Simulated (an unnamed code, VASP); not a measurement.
# One calculation of Mg, two programs

```
CELL_PARAMETERS angstrom
-1.47650 1.47650 1.50603
1.47650 -1.47650 1.50603
1.47650 1.47650 -1.50603
ATOMIC_POSITIONS crystal
Mg 0.00000 0.00000 0.00000
```

Change from the starting cell: zz strain of +2 %, crystal datasets.

Alike in both runs: task electric field gradients; functional PBE; k mesh 16 × 16 × 16; occupations fermi-dirac, width 0.05 eV; no spin polarisation.

|  | VASP | unnamed code |
| --- | --- | --- |
| version | VASP 6.6.1 | unnamed code |
| potentials or method | VASP PAW PBE potentials, release 64 (Mg), cutoff 520 eV | all-electron PAW with datasets made for the crystal, scalar-relativistic |

VASP gave:

* pressure (GPa): 58.9
* traceless stress, the component that is largest in VASP (GPa): -1.00
* size of Vzz on the site where it differs most (V/Å²): 1.3

Q: Estimate the unnamed code's values.

A: Pressure (GPa): 58.1; traceless stress, the component that is largest in VASP (GPa): -0.98; size of Vzz on the site where it differs most (V/Å²): 1.4.

Both programs put the cell under a high pressure, so it lies far from rest at this level. The unnamed code ran all-electron here, and VASP with PAW potentials.

Time and hardware:

- unnamed code: 3.5 s of wall time on 1 thread of an Arm Neoverse V2, started by `dft run input.yaml --threads 1 --pin off --max-ram 3072MiB --backend cpu --events-out ev --progress --plain --runs-dir out`.

Each time is that of a single run on a shared host, so it is rough. A time includes anything else that the run computed. The unnamed code was a development build. These times show the scale of the cost.
